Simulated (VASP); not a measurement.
AgCl: single point with PBE-based screened hybrid with 100 % exact exchange

AgCl:

```
Ag Cl
1.0
     0.00000    2.77318    2.77318
     2.77318    0.00000    2.77318
     2.77318    2.77318    0.00000
Ag Cl
1 1
Direct
  0.00000 0.00000 0.00000
  0.50000 0.50000 0.50000
```

```yaml
Program: VASP 6.6.1
Task: single point
Functional: PBE-based screened hybrid with 100 % exact exchange
Potentials_or_basis: VASP PAW PBE potentials, release 64 (Ag_sv_GW, Cl)
Cutoff: 470 eV
k_mesh: 4 × 4 × 4
Occupations: gaussian, width 0.01 eV
Spin: no spin polarisation
Dipole_correction: no
Grid_for_exact_exchange_PRECFOCK: Normal
Share_of_exact_exchange: 1
Further_INCAR_settings: ALGO = Normal; EDIFF = 1e-06; NBANDS = 20
Screening_parameter: 0.1 1/Å
```

The pressure is -1.6 GPa. The band gap on the k mesh is 8.91 eV (least direct gap 10.88 eV).

Levels at points of the mesh, in eV from the valence-band top:
| k point | band 11 | band 12 | band 13 | band 14 | band 15 | band 16 |
| --- | --- | --- | --- | --- | --- | --- |
| (0.00, 0.00, 0.00) | -1.97 | -1.97 | -1.97 | 8.91 | 18.92 | 18.92 |
| (0.50, 0.00, 0.00) | -2.88 | 0.00 | 0.00 | 11.63 | 15.94 | 15.94 |
| (0.50, 0.50, 0.00) | -3.76 | -2.90 | -2.90 | 10.96 | 15.19 | 17.09 |

Wall time 14 min on 1 thread of Intel(R) Xeon(R) Platinum 8488C (Sapphire Rapids), with other jobs on the host, peak memory 0.28 GiB.

Caveat: the k points lie up to 0.49 Å⁻¹ apart; the PAW data sets were made with another functional, which shifts forces and pressure a little. A k mesh can miss the band edges.
